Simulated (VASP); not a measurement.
Here is a VASP 6.6.1 calculation.

File INCAR:

```
SYSTEM = Lu2N
  PREC = Accurate
  ENCUT = 600
  EDIFF = 1E-6
  ISMEAR = 0
  SIGMA = 0.05
  LREAL = .False.
  LASPH = .True.
  NELM = 120
  ALGO = Normal
  ISIF = 2
  LWAVE = .False.
  LCHARG = .False.
  GGA = PS
  NBANDS = 122
  GGA_COMPAT = .False.
```

Contents of KPOINTS:

```
Automatic mesh
0
Gamma
  4 4 4
  0 0 0
```

The input POSCAR:

```
Lu2N
1.0
    0.0000000000      4.7612641882     -4.7612641882
    4.7612641882      4.7612641882      0.0000000000
    4.7612641882      0.0000000000     -4.7612641882
Lu N
8 4
Direct
    0.6408528296      0.1197157235      0.1197157235
    0.1197157235      0.1197157235      0.6408528296
    0.6302842765      0.1091471704      0.6302842765
    0.6302842765      0.6302842765      0.1091471704
    0.1091471704      0.6302842765      0.6302842765
    0.6302842765      0.6302842765      0.6302842765
    0.1197157235      0.6408528296      0.1197157235
    0.1197157235      0.1197157235      0.1197157235
    0.8750000000      0.8750000000      0.3750000000
    0.3750000000      0.8750000000      0.8750000000
    0.8750000000      0.8750000000      0.8750000000
    0.8750000000      0.3750000000      0.8750000000
```

Potentials or basis: VASP PAW PBE potentials, release 64 (Lu, N).

Command:

```console
$ cat potpaw_PBE.64/Lu/POTCAR potpaw_PBE.64/N/POTCAR > POTCAR
$ mpirun -np 1 vasp_std > vasp.out
```

(1) What does it give for the largest force?

(2) What does it give for the band gap on the k mesh?

Answers

(1) 0.056 eV/Å.

(2) zero (bands 110 and 111 overlap by 0.82 eV).

Caveat: the PAW data sets were made with another functional, which shifts forces and pressure a little; spin-orbit coupling is left out, which moves the levels of the heavy elements.

Run time: the PBEsol single point behind this (12 atoms in its input) needed 18 min of wall time on one MPI rank of virtual AMD Turin. The host was shared with other jobs.
